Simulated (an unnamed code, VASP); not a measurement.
## Two plane-wave programs on Mg2Si

```
Mg Si
1.0
     0.00000    3.16897    3.16897
     3.16897    0.00000    3.16897
     3.16897    3.16897    0.00000
Mg Si
2 1
Direct
  0.25000 0.25000 0.25000
  0.75000 0.75000 0.75000
  0.00000 0.00000 0.00000
```

Alike in both runs: task single point; functional PBE; k mesh 6 × 6 × 6; no spin polarisation.

```csv
,VASP,unnamed code
version,VASP 6.6.1,unnamed code
potentials or method,"VASP PAW PBE potentials, release 64 (Mg, Si)","plane waves, PAW"
plane-wave cutoff (eV),600,420
occupations,"gaussian, width 0.01 eV",fixed
valence electrons in the cell,8,24
```

|  | VASP | unnamed code | unnamed code less VASP |
| --- | --- | --- | --- |
| gap on the k mesh at the Fermi level (eV) | 0.19 | 0.20 | +0.002 |
| pressure (GPa) | 0.6 | 0.7 | +0.12 |

VASP's potentials hold 8 valence electrons a cell and the unnamed code's 24, so a difference there can come from the potentials and not from the codes.

How long it took:

|  | VASP | unnamed code |
| --- | --- | --- |
| wall time | not given | 0.35 s |
| run on | 1 core | 4 threads |
| processor | Intel Xeon 8259CL | Arm Neoverse V2 |
| launch command | `mpirun -np 1 vasp_std > vasp.out` | `dft run input.yaml --threads 4 --pin off --max-ram 5529MiB --backend cpu --events-out ev --progress --plain --runs-dir out` |

Each time is that of a single run on a shared host, so it is rough. A time includes anything else that the run computed. The unnamed code was a development build.
